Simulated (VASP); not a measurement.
Wanted: the native input for a VASP 6.6.1 run.

```
Task                   : single point
Functional             : LDA
Potentials or basis    : VASP PAW LDA potentials, release 64 (C)
Cutoff                 : 520 eV
k mesh                 : 12 × 12 × 4
Occupations            : gaussian, width 0.05 eV
Spin                   : no spin polarisation
Dipole correction      : no
Further INCAR settings : ALGO = Normal; EDIFF = 1e-07; NBANDS = 26
```

The structure of C lies in POSCAR:

```
C
1.0
    2.5767618147      0.0000000000      0.0000000000
   -1.2883809073      2.2315411910      0.0000000000
    0.0000000000      0.0000000000      7.6392674604
C
8
Direct
    0.0000000000      0.0000000000      0.0973191510
    0.0000000000      0.0000000000      0.5973191510
    0.0000000000      0.0000000000      0.4026808490
    0.0000000000      0.0000000000      0.9026808490
    0.3333333333      0.6666666667      0.1521368824
    0.6666666667      0.3333333333      0.6521368824
    0.3333333333      0.6666666667      0.3478631176
    0.6666666667      0.3333333333      0.8478631176
```

This cell differs from its parent crystal: atoms displaced along a vibrational mode, the cell strained.

The input as run:

INCAR

```
PREC     = Accurate       # precision mode
ENCUT    = 520            # plane-wave cutoff, eV
EDIFF    = 1E-7           # SCF threshold, eV
ISMEAR   = 0              # smearing method
SIGMA    = 0.05           # smearing width, eV
LREAL    = False          # projectors in reciprocal space
LASPH    = True           # aspherical terms in the spheres
NELM     = 80             # most SCF steps
ALGO     = Normal         # electronic algorithm
ISIF     = 2              # what is computed and relaxed
LWAVE    = False          # write WAVECAR
LCHARG   = False          # write CHGCAR
GGA      = CA             # functional
NBANDS   = 26             # bands
```

KPOINTS

```
Automatic mesh
0
Gamma
  12 12 4
```

Potentials or basis: VASP PAW LDA potentials, release 64 (C).

Run with:

```console
$ cat potpaw_LDA.64/C/POTCAR > POTCAR
$ mpirun -np 1 vasp_std > vasp.out
```

It gave:

| Quantity | Value |
| --- | --- |
| Pressure | 7.3 GPa |
| Largest force | 2.252 eV/Å |
| Band gap on the k mesh | 2.56 eV (least direct gap 4.12 eV) |

Caveat: the cell differs from its parent crystal (atoms displaced along a vibrational mode, the cell strained); the stress differs along the axes, from -37 to 96 GPa; forces of over 1 eV/Å act on the atoms, so gaps and moduli don't describe the material at rest.

It took 42 s on 1 thread of Intel Xeon 8481C, on a shared host, peak memory 0.16 GiB.
